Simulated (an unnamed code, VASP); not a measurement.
# MgO: VASP beside the unnamed code

POSCAR

```
MgO
1.0
    3.3751538565      0.0000000000      0.0000000000
   -1.6875769283      2.9229689814      0.0000000000
    0.0000000000      0.0000000000      4.4602780644
Mg O
2 2
Direct
    0.6666666667      0.3333333333      0.7500000000
    0.3333333333      0.6666666667      0.2500000000
    0.6666666667      0.3333333333      0.2500000000
    0.3333333333      0.6666666667      0.7500000000
```

File INCAR.step1:

```
PREC     = Accurate       # precision mode
ENCUT    = 520            # plane-wave cutoff, eV
ISMEAR   = 0              # smearing method
SIGMA    = 0.05           # smearing width, eV
LREAL    = False          # projectors in reciprocal space
LASPH    = True           # aspherical terms in the spheres
NELM     = 80             # most SCF steps
NBANDS   = 16             # bands
GGA      = PE             # functional
ALGO     = Normal         # electronic algorithm
EDIFF    = 1E-4           # SCF threshold, eV
LWAVE    = True           # write WAVECAR
LCHARG   = False          # write CHGCAR
```

The input INCAR.step2:

```
PREC     = Accurate       # precision mode
ENCUT    = 520            # plane-wave cutoff, eV
EDIFF    = 1E-7           # SCF threshold, eV
ISMEAR   = 0              # smearing method
SIGMA    = 0.05           # smearing width, eV
LREAL    = False          # projectors in reciprocal space
LASPH    = True           # aspherical terms in the spheres
NELM     = 80             # most SCF steps
ALGO     = Normal         # electronic algorithm
ISIF     = 2              # what is computed and relaxed
LWAVE    = False          # write WAVECAR
LCHARG   = True           # write CHGCAR
METAGGA  = R2SCAN         # meta-GGA
LMIXTAU  = True         
LELF     = True           # ELF
LVHAR    = True         
NBANDS   = 16             # bands
ISTART   = 1
```

KPOINTS

```
Automatic mesh
0
Gamma
  12 12 6
```

Input for the unnamed code:

```yaml
crystal:
  lattice:
    - [3.3751538565, 0.0, 0.0]
    - [-1.6875769283, 2.9229689814, 0.0]
    - [0.0, 0.0, 4.4602780644]
  atoms:
    - { symbol: Mg, position: [0.6666666667, 0.3333333333, 0.75] }
    - { symbol: Mg, position: [0.3333333333, 0.6666666667, 0.25] }
    - { symbol: O, position: [0.6666666667, 0.3333333333, 0.25] }
    - { symbol: O, position: [0.3333333333, 0.6666666667, 0.75] }
basis:
  ecutwfc: 500
kpoints:
  mp_grid: { grid: [12, 12, 6] }
hamiltonian:
  xc: r2scan
scf:
  occupations: { method: gaussian, width: 0.05 }
output:
  forces: true
  stress: true
  eigenvalues: true
```

Alike in both runs: task single point; functional r2SCAN; k mesh 12 × 12 × 6; occupations gaussian, width 0.05 eV; no spin polarisation.

```csv
,VASP,unnamed code
version,VASP 6.6.1,unnamed code
potentials or method,"VASP PAW PBE potentials, release 64 (Mg, O)","scalar-relativistic, plane waves, PAW"
plane-wave cutoff (eV),520,500
valence electrons in the cell,16,32
```

The unnamed code gave:

```
gap on the k mesh at the Fermi level (eV)                     : 4.02
least direct gap on the mesh (eV)                             : 4.02
pressure (GPa)                                                : 1.9
traceless stress, the component that is largest in VASP (GPa) : -10.22
```

Problem. Which values does VASP return?

Solution. gap on the k mesh at the Fermi level (eV): 4.00; least direct gap on the mesh (eV): 4.00; pressure (GPa): 1.2; traceless stress, the component that is largest in VASP (GPa): -10.37.

VASP's potentials were made for PBE, not for r2SCAN. VASP's potentials hold 16 valence electrons a cell and the unnamed code's 32, so a difference there can come from the potentials and not from the codes.

Time and hardware:

- unnamed code: 7.8 s of wall time on 1 thread of an Arm Neoverse V2, started by `dft run input.yaml --threads 1 --pin off --max-ram 2560MiB --backend cpu --events-out ev --progress --plain --runs-dir out`.

Each time is that of a single run on a host shared with other jobs, which can slow it. A time includes anything else that the run computed. The unnamed code was a development build. These times show the scale of the cost.
